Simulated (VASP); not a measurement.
# Ga (I4_1/amd) in VASP: relaxation of cell and atoms with PBEsol

Aim: the relaxation of cell and atoms of Ga with PBEsol.

All numbers are computed with VASP 6.6.1; they aren't measurements. Logs are shortened: lines on timing, memory, paths and dates and some standing lists are left out, and cuts for length are marked.

### 1 The cell of the first run

It takes space group I4_1/amd (No. 141, tetragonal). Conventional cell: a = 5.093 Å, b = 5.093 Å, c = 2.780 Å, α = 90.00°, β = 90.00°, γ = 90.00°. Within 3.5 Å of Ga (site symmetry -4m2) lie 10 Ga at 2.64 to 3.29 Å.

### 2 Relaxation of cell and atoms, PBEsol

Input file INCAR:

```
PREC     = Accurate       # precision mode
ENCUT    = 600            # plane-wave cutoff, eV
EDIFF    = 1E-6           # SCF threshold, eV
ISMEAR   = 0              # smearing method
SIGMA    = 0.1            # smearing width, eV
LREAL    = False          # projectors in reciprocal space
LASPH    = True           # aspherical terms in the spheres
NELM     = 80             # most SCF steps
ALGO     = Fast           # electronic algorithm
ISIF     = 3              # what is computed and relaxed
LWAVE    = False          # write WAVECAR
LCHARG   = False          # write CHGCAR
GGA      = PS             # functional
IBRION   = 2              # ionic algorithm
NSW      = 100            # ionic steps
EDIFFG   = -0.005         # ionic threshold
```

Input file KPOINTS:

```
regular mesh
0
Gamma
  18 18 18
```

Input file POSCAR:

```
Ga
1.0
   -2.5464365500      2.5464365500      1.3900703200
    2.5464365500     -2.5464365500      1.3900703200
    2.5464365500      2.5464365500     -1.3900703200
Ga
2
Direct
    0.0000000000      0.0000000000      0.0000000000
    0.7500000000      0.2500000000      0.5000000000
```

Potentials or basis: VASP PAW PBE potentials, release 64 (Ga_d).

Started as:

```
$ cat potpaw_PBE.64/Ga_d/POTCAR > POTCAR
$ mpirun -np 1 vasp_std > vasp.out
```

OUTCAR:

```text
PREC = Accurate
   ENCUT = 600
   EDIFF = 1E-6
   ISMEAR = 0
   LREAL = False
   LASPH = True
   NELM = 80
   ISIF = 3
   GGA = PS
   IBRION = 2
   NSW = 100
   EDIFFG = -0.005

 ion  position               nearest neighbor table
   1  0.000  0.000  0.000-   2 2.64   2 2.64   2 2.64   2 2.64
   2  0.750  0.250  0.500-   1 2.64   1 2.64   1 2.64   1 2.64

  LATTYP: Found a body centered tetragonal cell.
 ALAT       =     5.0928731000
 C/A-ratio  =     0.5458884573

  Lattice vectors:

 A1 = (  -2.5464365500,   2.5464365500,   1.3900703200)
 A2 = (   2.5464365500,  -2.5464365500,   1.3900703200)
 A3 = (   2.5464365500,   2.5464365500,  -1.3900703200)

Analysis of symmetry for initial positions (statically):
=====================================================================
 Subroutine PRICEL returns:
 Original cell was already a primitive cell.

 Routine SETGRP: Setting up the symmetry group for a
 body centered tetragonal supercell.

 Subroutine GETGRP returns: Found 16 space group operations
 (whereof  8 operations were pure point group operations)
 out of a pool of 16 trial point group operations.

The static configuration has the point symmetry D_2d.
 The point group associated with its full space group is D_4h.

Analysis of symmetry for dynamics (positions and initial velocities):
=====================================================================
 Subroutine PRICEL returns:
 Original cell was already a primitive cell.

 Routine SETGRP: Setting up the symmetry group for a
 body centered tetragonal supercell.

 Subroutine GETGRP returns: Found 16 space group operations
 (whereof  8 operations were pure point group operations)
 out of a pool of 16 trial point group operations.

The dynamic configuration has the point symmetry D_2d.
 The point group associated with its full space group is D_4h.

 Subroutine INISYM returns: Found 16 space group operations
 (whereof  8 operations are pure point group operations),
 and found     1 'primitive' translations

----------------------------------------------------------------------------------------

                                     Primitive cell

  volume of cell :      36.0547

  direct lattice vectors                    reciprocal lattice vectors
    -2.546436550  2.546436550  1.390070320     0.000000000  0.196352821  0.359694033
     2.546436550 -2.546436550  1.390070320     0.196352821  0.000000000  0.359694033
     2.546436550  2.546436550 -1.390070320     0.196352821  0.196352821  0.000000000

  length of vectors
     3.860177936  3.860177936  3.860177936     0.409797789  0.409797789  0.277684822

  position of ions in fractional coordinates (direct lattice)
     0.000000000  0.000000000  0.000000000
     0.750000000  0.250000000  0.500000000

  ion indices of the primitive-cell ions
   primitive index   ion index
                 1           1
                 2           2

----------------------------------------------------------------------------------------

 KPOINTS: regular mesh

Automatic generation of k-mesh.
 Grid dimensions read from file:
 generate k-points for:   18   18   18

 Generating k-lattice:

  Cartesian coordinates                     Fractional coordinates (reciprocal lattice)
     0.000000000  0.010908490  0.019983002     0.055555556  0.000000000  0.000000000
     0.010908490  0.000000000  0.019983002     0.000000000  0.055555556  0.000000000
     0.010908490  0.010908490  0.000000000     0.000000000  0.000000000  0.055555556

  Length of vectors
     0.022766544  0.022766544  0.015426935

  Shift w.r.t. Gamma in fractional coordinates (k-lattice)
     0.000000000  0.000000000  0.000000000

 Subroutine IBZKPT returns following result:
 ===========================================

 Found    480 irreducible k-points:

 Following reciprocal coordinates:
            Coordinates               Weight
  0.000000  0.000000  0.000000      1.000000
  0.055556 -0.000000  0.000000      8.000000
  0.111111 -0.000000  0.000000      8.000000
  0.166667  0.000000 -0.000000      8.000000
  0.222222  0.000000 -0.000000      8.000000
  0.277778 -0.000000  0.000000      8.000000
[... 16 lines left out ...]
 -0.277778  0.055556  0.000000     16.000000
 -0.222222  0.055556  0.000000     16.000000
 [... further k-points ...]
   k-points           NKPTS =    480   k-points in BZ     NKDIM =    480   number of bands    NBANDS=     17
   number of dos      NEDOS =    301   number of ions     NIONS =      2
   total plane-waves  NPLWV =  32768
   dimension x,y,z NGX =    32 NGY =   32 NGZ =   32
   dimension x,y,z NGXF=    64 NGYF=   64 NGZF=   64
   ions per type =               2
   NGX,Y,Z   is equivalent  to a cutoff of  13.78, 13.78, 13.78 a.u.
   NGXF,Y,Z  is equivalent  to a cutoff of  27.56, 27.56, 27.56 a.u.
 SYSTEM =  unknown system
   PREC   = accura    normal or accurate (medium, high low for compatibility)
   ISTART =      0    job   : 0-new  1-cont  2-samecut
   ICHARG =      2    charge: 1-file 2-atom 10-const
   ISPIN  =      1    spin polarized calculation?
   LNONCOLLINEAR =      F non collinear calculations
   LSORBIT =      F    spin-orbit coupling
   LASPH  =      T    aspherical Exc in radial PAW
   ENCUT  =  600.0 eV  44.10 Ry    6.64 a.u.   7.71  7.71  7.71*2*pi/ulx,y,z
   NELM   =     80;   NELMIN=  2; NELMDL= -5     # of ELM steps
   EDIFF  = 0.1E-05   stopping-criterion for ELM
   LREAL  =      F    real-space projection
   EDIFFG = -.5E-02   stopping-criterion for IOM
   NSW    =    100    number of steps for IOM
   IBRION =      2    ionic relax: 0-MD 1-quasi-New 2-CG
   NFREE  =      1    steps in history (QN), initial steepest desc. (CG)
   ISIF   =      3    stress and relaxation
   ISYM   =      2    0-nonsym 1-usesym 2-fastsym
   POTIM  = 0.5000    time-step for ionic-motion
   TEBEG  =    0.0;   TEEND  =   0.0 temperature during run
   PSTRESS=    0.0 pullay stress
   NELECT =      26.0000    total number of electrons
   NUPDOWN=      -1.0000    fix difference up-down
   EMIN   =  10.00;   EMAX   =-10.00  energy-range for DOS
   EFERMI =   0.00;   METHOD = LEGACY
   ISMEAR =     0;   SIGMA  =   0.10  broadening in eV -4-tet -1-fermi 0-gaus
   EFERMI_NEDOS =   21; number of points for ismear=-14 and -15
   IALGO  =     68    algorithm
   IMIX   =      4    mixing-type and parameters
     AMIX     =   0.40;   BMIX     =  1.00
     AMIX_MAG =   1.60;   BMIX_MAG =  1.00
  volume/ion in A,a.u.               =      18.03       121.65
  Fermi-wavevector in a.u.,A,eV,Ry     =   1.468064  2.774240 29.323456  2.155213
  Thomas-Fermi vector in A             =   2.583607
   LORBIT       =      0    0 simple, 1 ext, 2 COOP (PROOUT), +10 PAW based schemes
   GGA     = PS    functional components
   LHFCALC =     F    Hartree Fock is set to
   AEXX    =    0.0000 exact exchange contribution
   IVDW    =     0    specifies the selected vdW correction
   LEPSILON=     F    determine dielectric tensor
   LRPA    =     F    only Hartree local field effects (RPA)
 conjugate gradient relaxation of ions
 non-spin polarized calculation
 RMM-DIIS sequential band-by-band and
 Gauss-broadening in eV      SIGMA  =   0.10
  energy-cutoff  :      600.00
  volume of cell :       36.05
 maximum number of plane-waves:      1226
   NGX = 15   NGY = 15   NGZ = 15

--------------------------------------- Ionic step        1  -------------------------------------------

 number of electron      26.0000012 magnetization

 Free energy of the ion-electron system (eV)
  ---------------------------------------------------
  ext. energy  EPLUGINS =         0.00000000
  ---------------------------------------------------
  free energy    TOTEN  =        -6.57770504 eV

  energy without entropy =       -6.57393621  energy(sigma->0) =       -6.57582062

------------------------ aborting loop because EDIFF is reached ----------------------------------------

  FORCE on cell =-STRESS in cart. coord.  units (eV):
  Direction    XX          YY          ZZ          XY          YZ          ZX
  --------------------------------------------------------------------------------------
  -------------------------------------------------------------------------------------
  Total        0.4731870      0.4731870     -0.0098894      0.0000000     -0.0000000      0.0000000
  in kB       21.0271752     21.0271752     -0.4394581      0.0000000     -0.0000000      0.0000000
  external PRESSURE =      13.8716307 kB  Pullay stress =       0.0000000 kB
[... 89 lines left out ...]
  FREE ENERGIE OF THE ION-ELECTRON SYSTEM (eV)
  ---------------------------------------------------
  free  energy   TOTEN  =        -6.5841873888 eV

  energy  without entropy=       -6.5804614852  energy(sigma->0) =       -6.58232444

[... ionic steps 4 to 9 ...]

--------------------------------------- Ionic step       10  -------------------------------------------

 number of electron      26.0000004 magnetization

------------------------ aborting loop because EDIFF is reached ----------------------------------------

  FORCE on cell =-STRESS in cart. coord.  units (eV):
  Direction    XX          YY          ZZ          XY          YZ          ZX
  --------------------------------------------------------------------------------------
  -------------------------------------------------------------------------------------
  Total       -0.0241768     -0.0241768     -0.0146238      0.0000000     -0.0000000      0.0000000
  in kB       -1.0539485     -1.0539485     -0.6375011      0.0000000     -0.0000000      0.0000000
  external PRESSURE =      -0.9151327 kB  Pullay stress =       0.0000000 kB
[... 57 lines left out ...]
  energy  without entropy=       -6.5841528582  energy(sigma->0) =       -6.58598057

--------------------------------------- Ionic step       12  -------------------------------------------

 number of electron      26.0000004 magnetization

 Free energy of the ion-electron system (eV)
  ---------------------------------------------------
  ext. energy  EPLUGINS =         0.00000000
  ---------------------------------------------------
  free energy    TOTEN  =        -6.58780979 eV

  energy without entropy =       -6.58415122  energy(sigma->0) =       -6.58598051

 E-fermi :   5.4977     XC(G=0): -11.2436

 val. band max:        5.4948779629   @ k =  -0.3333   0.4444   0.0556
 cond. band min:       5.5101708504   @ k =  -0.3333  -0.3889   0.3333
 fundamental gap:      0.0152928875
 Fermi energy:         5.4976951940

 k-point     1 :       0.0000    0.0000    0.0000
  band No.  band energies     occupation
      1      -9.6222      2.00000
      2      -9.5401      2.00000
      3      -9.5302      2.00000
      4      -9.5176      2.00000
      5      -9.1969      2.00000
      6      -9.1969      2.00000
[... 9 lines left out ...]
     16      15.4670      0.00000
     17      15.4670      0.00000
[... 443 lines left out ...]
      1      -9.5876      2.00000
      2      -9.4778      2.00000
      3      -9.4641      2.00000
      4      -9.4145      2.00000
      5      -9.2707      2.00000
      6      -9.2427      2.00000
[... 9 lines left out ...]
     16      12.0398      0.00000
     17      12.8445      0.00000

 [... further k-points ...]
[... 5 lines left out ...]
  --------------------------------------------------------------------------------------
  -------------------------------------------------------------------------------------
  Total       -0.0019969     -0.0019969      0.0046432      0.0000000     -0.0000000      0.0000000
  in kB       -0.0870767     -0.0870767      0.2024732      0.0000000     -0.0000000      0.0000000
  external PRESSURE =       0.0094399 kB  Pullay stress =       0.0000000 kB
[... 17 lines left out ...]
  FREE ENERGIE OF THE ION-ELECTRON SYSTEM (eV)
  ---------------------------------------------------
  free  energy   TOTEN  =        -6.5878097914 eV

  energy  without entropy=       -6.5841512199  energy(sigma->0) =       -6.58598051

 reached required accuracy - stopping structural energy minimisation
```

Run time: 21 min. Hardware: 1 thread of AMD EPYC 9R45 (Zen 5), shared host; peak memory 0.4 GiB.

Results:

* Free energy: -6.5878 eV
* Relaxed volume: 18.37 Å³/atom
* Relaxed cell: a = 3.916 Å, b = 3.916 Å, c = 3.916 Å, α = 96.96°, β = 96.96°, γ = 139.27°
* Space group after relaxing (to 0.05 Å): I4_1/amd (No. 141)
* Energy gained by relaxing: 5.1 meV/atom
* Ionic steps: 12
* Pressure after relaxing: 0.0 GPa
* Band gap on the k mesh: zero (band 13 reaches 8.51 eV, above the bottom of band 14 at 1.01 eV)

The path:
| step | energy change (eV) | largest force (eV/Å) | pressure (GPa) | volume (Å³) |
| --- | --- | --- | --- | --- |
| 1 | 0.0000 | 0.0000 | 1.39 | 36.05 |
| 2 | -0.0064 | 0.0000 | -0.05 | 36.87 |
| 3 | -0.0065 | 0.0000 | -0.80 | 37.28 |
| 4 | -0.0067 | 0.0000 | -0.56 | 37.12 |
| 5 | -0.0091 | 0.0000 | -0.42 | 37.02 |
| 6 | -0.0099 | 0.0000 | -0.33 | 36.95 |
| 7 | -0.0100 | 0.0000 | -0.27 | 36.91 |
| 8 | -0.0101 | 0.0000 | -0.02 | 36.71 |
| 9 | -0.0101 | 0.0000 | 0.07 | 36.72 |
| 10 | -0.0101 | 0.0000 | -0.09 | 36.75 |
| 11 | -0.0101 | 0.0000 | 0.09 | 36.73 |
| 12 | -0.0101 | 0.0000 | 0.00 | 36.74 |

Final structure:
```xyz
2
Lattice="-2.5960 2.5960 1.3630 2.5960 -2.5960 1.3630 2.5960 2.5960 -1.3630" Properties=species:S:1:pos:R:3 pbc="T T T"
Ga    0.0000    0.0000    0.0000
Ga    0.0000    2.5960    0.6815
```

Levels at points of the mesh, in eV from the Fermi level:
```
           k point  band 10  band 11  band 12  band 13  band 14  band 15  band 16  band 17
(0.00, 0.00, 0.00)   -14.48   -11.23    -0.83    -0.55    -0.55     4.31     9.97     9.97
(0.50, 0.00, 0.00)   -14.52    -4.90    -4.26    -0.03     0.45     0.88     4.09     6.07
(0.50, 0.50, 0.00)   -14.63    -8.40    -8.40     2.61     2.61     4.05     4.05    10.87
(0.50, 0.50, 0.50)   -14.68    -6.17    -6.17    -4.49    -4.49     9.43     9.43    14.00
```

Caveat: the PAW data sets were made with another functional, which shifts forces and pressure a little.
